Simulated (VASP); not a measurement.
# HfB (Fm-3m) in VASP: further runs, part 2 of 2

VASP 6.6.1.

### Step 3. Vibrations by perturbation theory, PBEsol

The input, INCAR:

```
  ALGO = Normal
  EDIFF = 1E-8
  ENCUT = 520
  GGA = PS
  IBRION = 8
  ISIF = 2
  ISMEAR = -1
  LASPH = T
  LCHARG = F
  LREAL = F
  LWAVE = F
  NBANDS = 14
  NELM = 60
  NSW = 1
  PREC = Accurate
  SIGMA = 0.05
```

The input, KPOINTS:

```
k-points
0
Gamma
  8 8 8
```

The input, POSCAR:

```
HfB
1.0
    0.0000000000      2.3100000000      2.3100000000
    2.3100000000      0.0000000000      2.3100000000
    2.3100000000      2.3100000000      0.0000000000
Hf B
1 1
Direct
    0.5000000000      0.5000000000      0.5000000000
    0.0000000000      0.0000000000      0.0000000000
```

Potentials or basis: VASP PAW PBE potentials, release 64 (Hf_pv, B).

Run with:

```bash
cat potpaw_PBE.64/Hf_pv/POTCAR potpaw_PBE.64/B/POTCAR > POTCAR
mpirun -np 1 vasp_std > vasp.out
```

OUTCAR:

```text
EDIFF = 1E-8
   ENCUT = 520
   GGA = PS
   IBRION = 8
   ISIF = 2
   ISMEAR = -1
   LASPH = T
   LREAL = F
   NELM = 60
   NSW = 1
   PREC = Accurate

 ion  position               nearest neighbor table
   1  0.500  0.500  0.500-   2 2.31   2 2.31   2 2.31   2 2.31   2 2.31   2 2.31
   2  0.000  0.000  0.000-   1 2.31   1 2.31   1 2.31   1 2.31   1 2.31   1 2.31

  LATTYP: Found a face centered cubic cell.
 ALAT       =     4.6200000000

  Lattice vectors:

 A1 = (   0.0000000000,   2.3100000000,   2.3100000000)
[... 661 lines left out ...]
               1X          1Y          1Z          2X          2Y          2Z
  1X   -10.641669    0.000000    0.000000   10.641669    0.000000    0.000000
  1Y     0.000000  -10.641669    0.000000    0.000000   10.641669    0.000000
  1Z     0.000000    0.000000  -10.641669    0.000000    0.000000   10.641669
  2X    10.634720    0.000000    0.000000  -10.634720    0.000000    0.000000
  2Y     0.000000   10.634720    0.000000    0.000000  -10.634720    0.000000
  2Z     0.000000    0.000000   10.634720    0.000000    0.000000  -10.634720

 Eigenvectors and eigenvalues of the dynamical matrix
 ----------------------------------------------------

   1 f  =   15.968291 THz   100.331730 2PiTHz  532.644847 cm-1    66.039515 meV
             X         Y         Z           dx          dy          dz
      2.310000  2.310000  2.310000     0.239051    0.000000   -0.000000
      0.000000  0.000000  0.000000    -0.971007   -0.000000   -0.000000
[... 21 lines left out ...]
   6 f/i=    0.001211 THz     0.007607 2PiTHz    0.040383 cm-1     0.005007 meV
             X         Y         Z           dx          dy          dz
      2.310000  2.310000  2.310000     0.003933    0.842550   -0.482648
      0.000000  0.000000  0.000000     0.000968    0.207426   -0.118822

--------------------------------------------------------------------------------------------------------

 ELASTIC MODULI CONTR FROM IONIC RELAXATION (kBar)
 Direction    XX          YY          ZZ          XY          YZ          ZX
 --------------------------------------------------------------------------------
 XX           0.0000      0.0000      0.0000      0.0000      0.0000      0.0000
 YY           0.0000      0.0000      0.0000      0.0000      0.0000      0.0000
 ZZ           0.0000      0.0000      0.0000      0.0000      0.0000      0.0000
 XY           0.0000      0.0000      0.0000      0.0000      0.0000      0.0000
 YZ           0.0000      0.0000      0.0000      0.0000      0.0000      0.0000
 ZX           0.0000      0.0000      0.0000      0.0000      0.0000      0.0000
 --------------------------------------------------------------------------------
```

stdout:

```text
POSCAR found type information on POSCAR HfB
 POSCAR found :  2 types and       2 ions
 scaLAPACK will be used
 -----------------------------------------------------------------------------
|                                                                             |
|                                                                             |
|     You enforced a specific xc type in the INCAR file but a different       |
|     I HOPE YOU KNOW WHAT YOU ARE DOING!                                     |
|                                                                             |
 -----------------------------------------------------------------------------

 LDA part: xc-table for (Slater+PW92), standard interpolation
 POSCAR, INCAR and KPOINTS ok, starting setup
 FFT: planning ... GRIDC
 FFT: planning ... GRID_SOFT
 FFT: planning ... GRID
 WAVECAR not read
 entering main loop
 Linear response reoptimize wavefunctions to high precision
 Linear response DOF=           2
 Linear response progress:
 first order change of Fermi-energy   0.42243E-03
 force on displaced ion       1 direction 1 : -10.642   0.000   0.000
 Linear response progress:
 first order change of Fermi-energy  -0.94870E-04
 force on displaced ion       2 direction 1 : -10.635   0.000   0.000
 Linear response finished
```

It took 1.7 min on 1 thread of AMD EPYC 7R43 (Zen 3), shared host; peak memory 0.16 GiB.

Results:

| Property | Result |
| --- | --- |
| Highest phonon frequency at Γ, LO-TO splitting left out | 533 cm⁻¹ |

Phonon frequencies in cm⁻¹ (negative: imaginary):
| q point | frequencies |
| --- | --- |
| (0.000, 0.000, 0.000) | 0 0 0 533 533 533 |

Caveat: the cell wasn't relaxed at this level first, which shifts response properties; the PAW data sets were made with another functional, which shifts forces and pressure a little; spin-orbit coupling is left out, which moves the levels of the heavy elements.

### Step 4. Elastic constants, PBEsol

The input, INCAR:

```
ALGO     = Normal         # electronic algorithm
EDIFF    = 1E-8           # SCF threshold, eV
ENCUT    = 600            # plane-wave cutoff, eV
GGA      = PS             # functional
IBRION   = 6              # ionic algorithm
ISIF     = 3              # what is computed and relaxed
ISMEAR   = -1             # smearing method
LASPH    = True           # aspherical terms in the spheres
LCHARG   = False          # write CHGCAR
LREAL    = False          # projectors in reciprocal space
LWAVE    = False          # write WAVECAR
NELM     = 100            # most SCF steps
NFREE    = 2            
NSW      = 1              # ionic steps
POTIM    = 0.015          # step
PREC     = Accurate       # precision mode
SIGMA    = 0.05           # smearing width, eV
```

KPOINTS is that of step 3.

POSCAR is that of step 3.

Run with:

```bash
cat potpaw_PBE.64/Hf_pv/POTCAR potpaw_PBE.64/B/POTCAR > POTCAR
mpirun -np 1 vasp_std > vasp.out
```

Wall time 7.6 min (1 thread of AMD EPYC 7R43 (Zen 3), shared host); peak memory 0.2 GiB.

The run converged. Its results:

```yaml
Elastic_constants_C11_C12_C44: 617, 102, 32 GPa
Voigt_bulk_modulus: 273 GPa
Highest_phonon_frequency_at_Γ_LO-TO_splitting_left_out: 534 cm⁻¹
```

Phonon frequencies in cm⁻¹ (negative: imaginary):
```tsv
q point	frequencies
(0.000, 0.000, 0.000)	0 0 0 534 534 534
```

Elastic tensor in Voigt notation (GPa, in the Cartesian axes of the cell as first typed):
```
617 102 102   0   0   0
102 617 102   0   0   0
102 102 617   0   0   0
  0   0   0  32   0   0
  0   0   0   0  32   0
  0   0   0   0   0  32
```

Clamped-ion elastic tensor (GPa):
```
617 102 102   0   0   0
102 617 102   0   0   0
102 102 617   0   0   0
  0   0   0  32   0   0
  0   0   0   0  32   0
  0   0   0   0   0  32
```

Note on the elastic constants: the cell is under a pressure of 24.6 GPa, the mean of the first three numbers on OUTCAR's first "in kB" line. VASP's IBRION = 6 tables leave the pressure out of the nine constants of the upper-left block (C11, C12, …, C33). This is a convention, and it matters only for a stressed cell: the moduli and the test of stability need the slopes of stress against strain, which include it. So 24.6 GPa was added to those nine, and the others, such as C44, are unchanged. That makes C11 617 GPa in place of 592, and the Voigt bulk modulus 273 GPa in place of 249.

Caveat: the cell is under stress, which shifts elastic constants; the PAW data sets were made with another functional, which shifts forces and pressure a little; spin-orbit coupling is left out, which moves the levels of the heavy elements.
